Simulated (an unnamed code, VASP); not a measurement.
ZrS2: VASP beside the unnamed code

```xyz
3
Lattice="3.4907 0.0000 0.0000 -1.7453 3.0230 0.0000 0.0000 0.0000 5.9818" Properties=species:S:1:pos:R:3 pbc="T T T"
Zr    0.0000    0.0000    0.0000
S     0.0000    2.0153    1.5253
S     1.7453    1.0077    4.4565
```

Change from the starting cell: epitaxial_xy strain -5.0%.

Alike in both runs: task single point; functional HSE06; k mesh 6 × 6 × 4; no spin polarisation.

|  | VASP | unnamed code |
| --- | --- | --- |
| version | VASP 6.6.1 | unnamed code |
| potentials or method | VASP PAW PBE potentials, release 64 (Zr_sv, S) | plane waves, PAW |
| plane-wave cutoff (eV) | 400 | 420 |
| occupations | gaussian, width 0.01 eV | fixed |
| valence electrons in the cell | 24 | 24 |

VASP gave:

```
gap on the k mesh at the Fermi level (eV)                     : 1.02
pressure (GPa)                                                : 6.6
traceless stress, the component that is largest in VASP (GPa) : -6.39
rms of the force components (eV/Å)                            : 0.101
```

Problem. Estimate the unnamed code's values.

Solution. gap on the k mesh at the Fermi level (eV): 1.03; pressure (GPa): 6.7; traceless stress, the component that is largest in VASP (GPa): -6.44; rms of the force components (eV/Å): 0.102.

Atom by atom the forces differ by 0.001 eV/Å (rms over components). The unnamed code's warnings: stress exchange threshold loose, stress scf threshold loose.

How long it took:

- unnamed code: 56 s of wall time on 2 threads of an Intel Xeon Platinum 8488C (Sapphire Rapids), started by `dft run input.yaml --threads 2 --pin off --max-ram 2211MiB --backend cpu --events-out ev --progress --plain --runs-dir out`.

Each run was timed once on a host shared with other jobs, which can slow it. A time includes anything else that the run computed. The unnamed code was a development build. These times show the scale of the cost.
